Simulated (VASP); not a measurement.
# PbS (Fm-3m) in VASP: single point with LDA

Aim: the single point of PbS with LDA.

Everything below comes from runs of VASP 6.6.1. Logs are shortened: lines on timing, memory, paths and dates and some standing lists are left out, and cuts for length are marked.

## 1. The cell of the first run

Symmetry: Fm-3m, No. 225, cubic system. The conventional cell has a = 5.846 Å, b = 5.846 Å, c = 5.846 Å, α = 90.00°, β = 90.00°, γ = 90.00°. Pb (site symmetry m-3m) has 6 S at 2.92 Å within 3.8 Å. S (site symmetry m-3m) has 6 Pb at 2.92 Å within 3.8 Å.

## 2. Single point, LDA

INCAR reads:

```
SYSTEM = PbS
  ALGO = Normal
  EDIFF = 1E-6
  ENCUT = 500
  GGA_COMPAT = .False.
  ISIF = 2
  ISMEAR = 0
  LASPH = .True.
  LCHARG = .False.
  LREAL = .False.
  LWAVE = .False.
  NBANDS = 17
  NELM = 120
  PREC = Accurate
  SIGMA = 0.01
```

KPOINTS reads:

```
k-points
0
Gamma
  10 10 10
  0 0 0
```

POSCAR reads:

```
PbS
1.0
    0.0000000000      2.9230646699      2.9230646699
    2.9230646699      0.0000000000      2.9230646699
    2.9230646699      2.9230646699      0.0000000000
Pb S
1 1
Direct
    0.0000000000      0.0000000000      0.0000000000
    0.5000000000      0.5000000000      0.5000000000
```

Potentials or basis: VASP PAW LDA potentials, release 64 (Pb_d, S).

Launch:

```sh
cat potpaw_LDA.64/Pb_d/POTCAR potpaw_LDA.64/S/POTCAR > POTCAR
mpirun -np 1 vasp_std > vasp.out
```

OUTCAR:

```text
SYSTEM = PbS
   EDIFF = 1E-6
   ENCUT = 500
   ISIF = 2
   ISMEAR = 0
   LASPH = .True.
   LREAL = .False.
   NELM = 120
   PREC = Accurate

 ion  position               nearest neighbor table
   1  0.000  0.000  0.000-   2 2.92   2 2.92   2 2.92   2 2.92   2 2.92   2 2.92
   2  0.500  0.500  0.500-   1 2.92   1 2.92   1 2.92   1 2.92   1 2.92   1 2.92

  LATTYP: Found a face centered cubic cell.
 ALAT       =     5.8461293398

  Lattice vectors:

 A1 = (   0.0000000000,   2.9230646699,   2.9230646699)
 A2 = (   2.9230646699,   0.0000000000,   2.9230646699)
 A3 = (   2.9230646699,   2.9230646699,   0.0000000000)

Analysis of symmetry for initial positions (statically):
=====================================================================
 Subroutine PRICEL returns:
 Original cell was already a primitive cell.

 Routine SETGRP: Setting up the symmetry group for a
 face centered cubic supercell.

 Subroutine GETGRP returns: Found 48 space group operations
 (whereof 48 operations were pure point group operations)
 out of a pool of 48 trial point group operations.

The static configuration has the point symmetry O_h .

Analysis of symmetry for dynamics (positions and initial velocities):
=====================================================================
 Subroutine PRICEL returns:
 Original cell was already a primitive cell.

 Routine SETGRP: Setting up the symmetry group for a
 face centered cubic supercell.

 Subroutine GETGRP returns: Found 48 space group operations
 (whereof 48 operations were pure point group operations)
 out of a pool of 48 trial point group operations.

The dynamic configuration has the point symmetry O_h .

 Subroutine INISYM returns: Found 48 space group operations
 (whereof 48 operations are pure point group operations),
 and found     1 'primitive' translations

----------------------------------------------------------------------------------------

                                     Primitive cell

  volume of cell :      49.9511

  direct lattice vectors                    reciprocal lattice vectors
     0.000000000  2.923064670  2.923064670    -0.171053349  0.171053349  0.171053349
     2.923064670  0.000000000  2.923064670     0.171053349 -0.171053349  0.171053349
     2.923064670  2.923064670  0.000000000     0.171053349  0.171053349 -0.171053349

  length of vectors
     4.133837700  4.133837700  4.133837700     0.296273091  0.296273091  0.296273091

  position of ions in fractional coordinates (direct lattice)
     0.000000000  0.000000000  0.000000000
     0.500000000  0.500000000  0.500000000

  ion indices of the primitive-cell ions
   primitive index   ion index
                 1           1
                 2           2

----------------------------------------------------------------------------------------

 KPOINTS: k-points

Automatic generation of k-mesh.
 Grid dimensions read from file:
 generate k-points for:   10   10   10

 Generating k-lattice:

  Cartesian coordinates                     Fractional coordinates (reciprocal lattice)
    -0.017105335  0.017105335  0.017105335     0.100000000  0.000000000  0.000000000
     0.017105335 -0.017105335  0.017105335     0.000000000  0.100000000  0.000000000
     0.017105335  0.017105335 -0.017105335     0.000000000  0.000000000  0.100000000

  Length of vectors
     0.029627309  0.029627309  0.029627309

  Shift w.r.t. Gamma in fractional coordinates (k-lattice)
     0.000000000  0.000000000  0.000000000

 Subroutine IBZKPT returns following result:
 ===========================================

 Found     47 irreducible k-points:

 Following reciprocal coordinates:
            Coordinates               Weight
  0.000000  0.000000  0.000000      1.000000
  0.100000  0.000000  0.000000      8.000000
  0.200000  0.000000  0.000000      8.000000
  0.300000  0.000000  0.000000      8.000000
  0.400000  0.000000  0.000000      8.000000
  0.500000  0.000000  0.000000      4.000000
[... 16 lines left out ...]
  0.300000  0.300000  0.000000      6.000000
  0.400000  0.300000  0.000000     24.000000
 [... further k-points ...]
   k-points           NKPTS =     47   k-points in BZ     NKDIM =     47   number of bands    NBANDS=     17
   number of dos      NEDOS =    301   number of ions     NIONS =      2
   total plane-waves  NPLWV =  27000
   dimension x,y,z NGX =    30 NGY =   30 NGZ =   30
   dimension x,y,z NGXF=    60 NGYF=   60 NGZF=   60
   ions per type =               1   1
   NGX,Y,Z   is equivalent  to a cutoff of  12.06, 12.06, 12.06 a.u.
   NGXF,Y,Z  is equivalent  to a cutoff of  24.13, 24.13, 24.13 a.u.
 SYSTEM =  PbS
   PREC   = accura    normal or accurate (medium, high low for compatibility)
   ISTART =      0    job   : 0-new  1-cont  2-samecut
   ICHARG =      2    charge: 1-file 2-atom 10-const
   ISPIN  =      1    spin polarized calculation?
   LNONCOLLINEAR =      F non collinear calculations
   LSORBIT =      F    spin-orbit coupling
   LASPH  =      T    aspherical Exc in radial PAW
   ENCUT  =  500.0 eV  36.75 Ry    6.06 a.u.   7.54  7.54  7.54*2*pi/ulx,y,z
   NELM   =    120;   NELMIN=  2; NELMDL= -5     # of ELM steps
   EDIFF  = 0.1E-05   stopping-criterion for ELM
   LREAL  =      F    real-space projection
   EDIFFG = 0.1E-04   stopping-criterion for IOM
   NSW    =      0    number of steps for IOM
   IBRION =     -1    ionic relax: 0-MD 1-quasi-New 2-CG
   NFREE  =      0    steps in history (QN), initial steepest desc. (CG)
   ISIF   =      2    stress and relaxation
   ISYM   =      2    0-nonsym 1-usesym 2-fastsym
   POTIM  = 0.5000    time-step for ionic-motion
   TEBEG  =    0.0;   TEEND  =   0.0 temperature during run
   PSTRESS=    0.0 pullay stress
   NELECT =      20.0000    total number of electrons
   NUPDOWN=      -1.0000    fix difference up-down
   EMIN   =  10.00;   EMAX   =-10.00  energy-range for DOS
   EFERMI =   0.00;   METHOD = LEGACY
   ISMEAR =     0;   SIGMA  =   0.01  broadening in eV -4-tet -1-fermi 0-gaus
   EFERMI_NEDOS =   21; number of points for ismear=-14 and -15
   IALGO  =     38    algorithm
   IMIX   =      4    mixing-type and parameters
     AMIX     =   0.40;   BMIX     =  1.00
     AMIX_MAG =   1.60;   BMIX_MAG =  1.00
  volume/ion in A,a.u.               =      24.98       168.54
  Fermi-wavevector in a.u.,A,eV,Ry     =   1.206618  2.280177 19.809084  1.455927
  Thomas-Fermi vector in A             =   2.342280
   LORBIT       =      0    0 simple, 1 ext, 2 COOP (PROOUT), +10 PAW based schemes
   GGA     = CA    functional components
   LHFCALC =     F    Hartree Fock is set to
   AEXX    =    0.0000 exact exchange contribution
   IVDW    =     0    specifies the selected vdW correction
   LEPSILON=     F    determine dielectric tensor
   LRPA    =     F    only Hartree local field effects (RPA)
 non-spin polarized calculation
 Gauss-broadening in eV      SIGMA  =   0.01
  energy-cutoff  :      500.00
  volume of cell :       49.95
 maximum number of plane-waves:      1295
   NGX = 15   NGY = 15   NGZ = 15

 number of electron      19.9999997 magnetization

 Free energy of the ion-electron system (eV)
  ---------------------------------------------------
  ext. energy  EPLUGINS =         0.00000000
  ---------------------------------------------------
  free energy    TOTEN  =        -9.99824843 eV

  energy without entropy =       -9.99824739  energy(sigma->0) =       -9.99824791

 E-fermi :   6.2628     XC(G=0): -10.2287

 val. band max:        6.2433740695   @ k =   0.5000   0.0000   0.0000
 cond. band min:       6.2821827141   @ k =   0.5000   0.0000   0.0000
 fundamental gap:      0.0388086446
 Fermi energy:         6.2627783947

 k-point     1 :       0.0000    0.0000    0.0000
  band No.  band energies     occupation
      1     -10.6713      2.00000
      2     -10.6713      2.00000
      3     -10.6713      2.00000
      4     -10.6637      2.00000
      5     -10.6637      2.00000
      6      -7.7887      2.00000
[... 9 lines left out ...]
     16      12.7216      0.00000
     17      14.4904      0.00000

 k-point     2 :       0.1000    0.0000    0.0000
  band No.  band energies     occupation
      1     -10.6709      2.00000
      2     -10.6703      2.00000
      3     -10.6703      2.00000
      4     -10.6632      2.00000
      5     -10.6632      2.00000
      6      -7.6949      2.00000
[... 9 lines left out ...]
     16      12.9912      0.00000
     17      15.4157      0.00000

 k-point     3 :       0.2000    0.0000    0.0000
  band No.  band energies     occupation
      1     -10.6785      2.00000
      2     -10.6785      2.00000
      3     -10.6700      2.00000
      4     -10.6506      2.00000
      5     -10.6506      2.00000
      6      -7.4243      2.00000
[... 9 lines left out ...]
     16      13.5837      0.00000
     17      17.4443      0.00000

 k-point     4 :       0.3000    0.0000    0.0000
  band No.  band energies     occupation
      1     -10.6900      2.00000
      2     -10.6900      2.00000
      3     -10.6695      2.00000
      4     -10.6336      2.00000
      5     -10.6336      2.00000
      6      -7.0191      2.00000
[... 9 lines left out ...]
     16      14.4509      0.00000
     17      18.6409      0.00000

 k-point     5 :       0.4000    0.0000    0.0000
  band No.  band energies     occupation
      1     -10.6993      2.00000
      2     -10.6993      2.00000
      3     -10.6694      2.00000
      4     -10.6196      2.00000
      5     -10.6196      2.00000
      6      -6.5913      2.00000
[... 9 lines left out ...]
     16      15.5061      0.00000
     17      17.6726      0.00000

 k-point     6 :       0.5000    0.0000    0.0000
  band No.  band energies     occupation
      1     -10.7029      2.00000
      2     -10.7029      2.00000
      3     -10.6694      2.00000
      4     -10.6143      2.00000
      5     -10.6143      2.00000
      6      -6.3847      2.00000
[... 9 lines left out ...]
     16      16.1986      0.00000
     17      16.7196      0.00000

 k-point     7 :       0.1000    0.1000    0.0000
  band No.  band energies     occupation
      1     -10.6744      2.00000
      2     -10.6733      2.00000
      3     -10.6647      2.00000
      4     -10.6647      2.00000
      5     -10.6608      2.00000
      6      -7.6623      2.00000
[... 9 lines left out ...]
     16      13.5865      0.00000
     17      15.3847      0.00000

 k-point     8 :       0.2000    0.1000    0.0000
  band No.  band energies     occupation
      1     -10.6864      2.00000
      2     -10.6750      2.00000
      3     -10.6673      2.00000
      4     -10.6559      2.00000
      5     -10.6486      2.00000
      6      -7.4470      2.00000
[... 9 lines left out ...]
     16      14.2141      0.00000
     17      16.2602      0.00000
[... 203 lines left out ...]
      1     -10.7523      2.00000
      2     -10.6767      2.00000
      3     -10.6669      2.00000
      4     -10.6299      2.00000
      5     -10.6105      2.00000
      6      -6.2271      2.00000
[... 9 lines left out ...]
     16      16.6082      0.00000
     17      17.1983      0.00000

 k-point    20 :      -0.4000    0.2000    0.0000
  band No.  band energies     occupation
      1     -10.7419      2.00000
      2     -10.6840      2.00000
      3     -10.6572      2.00000
      4     -10.6326      2.00000
      5     -10.6166      2.00000
      6      -6.1740      2.00000
[... 9 lines left out ...]
     16      15.4899      0.00000
     17      17.9230      0.00000

 k-point    21 :      -0.3000    0.2000    0.0000
  band No.  band energies     occupation
      1     -10.7220      2.00000
      2     -10.6869      2.00000
      3     -10.6572      2.00000
      4     -10.6327      2.00000
      5     -10.6300      2.00000
      6      -6.4579      2.00000
[... 9 lines left out ...]
     16      16.0813      0.00000
     17      17.2971      0.00000

 k-point    22 :      -0.2000    0.2000    0.0000
  band No.  band energies     occupation
      1     -10.6998      2.00000
      2     -10.6859      2.00000
      3     -10.6642      2.00000
      4     -10.6439      2.00000
      5     -10.6326      2.00000
      6      -6.8679      2.00000
[... 9 lines left out ...]
     16      16.0334      0.00000
     17      16.4385      0.00000

 k-point    23 :       0.3000    0.3000    0.0000
  band No.  band energies     occupation
      1     -10.7717      2.00000
      2     -10.6924      2.00000
      3     -10.6433      2.00000
      4     -10.6236      2.00000
      5     -10.6236      2.00000
      6      -6.7124      2.00000
[... 9 lines left out ...]
     16      16.8670      0.00000
     17      17.0579      0.00000

 k-point    24 :       0.4000    0.3000    0.0000
  band No.  band energies     occupation
      1     -10.7975      2.00000
      2     -10.6925      2.00000
      3     -10.6455      2.00000
      4     -10.6159      2.00000
      5     -10.6112      2.00000
      6      -6.3733      2.00000
[... 9 lines left out ...]
     16      17.2425      0.00000
     17      17.8162      0.00000

 [... further k-points ...]

------------------------ aborting loop because EDIFF is reached ----------------------------------------

  FORCE on cell =-STRESS in cart. coord.  units (eV):
  Direction    XX          YY          ZZ          XY          YZ          ZX
  --------------------------------------------------------------------------------------
  -------------------------------------------------------------------------------------
  Total        0.0178305      0.0178305      0.0178305      0.0000000     -0.0000000      0.0000000
  in kB        0.5719112      0.5719112      0.5719112      0.0000000     -0.0000000      0.0000000
  external PRESSURE =       0.5719112 kB  Pullay stress =       0.0000000 kB

 VOLUME and BASIS-vectors are now :
 -----------------------------------------------------------------------------
  energy-cutoff  :      500.00
  volume of cell :       49.95
      direct lattice vectors                 reciprocal lattice vectors
     0.000000000  2.923064670  2.923064670    -0.171053349  0.171053349  0.171053349
     2.923064670  0.000000000  2.923064670     0.171053349 -0.171053349  0.171053349
     2.923064670  2.923064670  0.000000000     0.171053349  0.171053349 -0.171053349

 POSITION                                       TOTAL-FORCE (eV/Angst)
 -----------------------------------------------------------------------------------
      0.00000      0.00000      0.00000        -0.000000     -0.000000     -0.000000
      2.92306      2.92306      2.92306         0.000000      0.000000      0.000000
 -----------------------------------------------------------------------------------
    total drift:                               -0.000000      0.000000      0.000000

  FREE ENERGIE OF THE ION-ELECTRON SYSTEM (eV)
  ---------------------------------------------------
  free  energy   TOTEN  =        -9.9982484321 eV

  energy  without entropy=       -9.9982473867  energy(sigma->0) =       -9.99824791
```

It took 35 s on 1 thread of Intel Xeon 8481C, shared host; peak memory 0.17 GiB.

What came out:

```yaml
Free_energy: -9.9982 eV
Pressure: 0.1 GPa
Band_gap_on_the_k_mesh: 0.04 eV
```

Levels at points of the mesh, in eV from the valence-band top:
```csv
k point,band 6,band 7,band 8,band 9,band 10,band 11,band 12,band 13,band 14,band 15
"(0.00, 0.00, 0.00)",-14.03,-6.06,-2.44,-2.44,-2.44,5.14,5.14,5.14,6.48,6.48
"(0.50, 0.00, 0.00)",-12.63,-9.25,-1.99,-1.99,0.00,0.04,1.68,1.68,8.47,9.96
"(0.50, 0.50, 0.00)",-12.11,-7.41,-5.70,-3.81,-3.81,3.48,5.55,5.67,5.67,11.17
```

Caveat: spin-orbit coupling is left out, which moves the levels of the heavy elements.
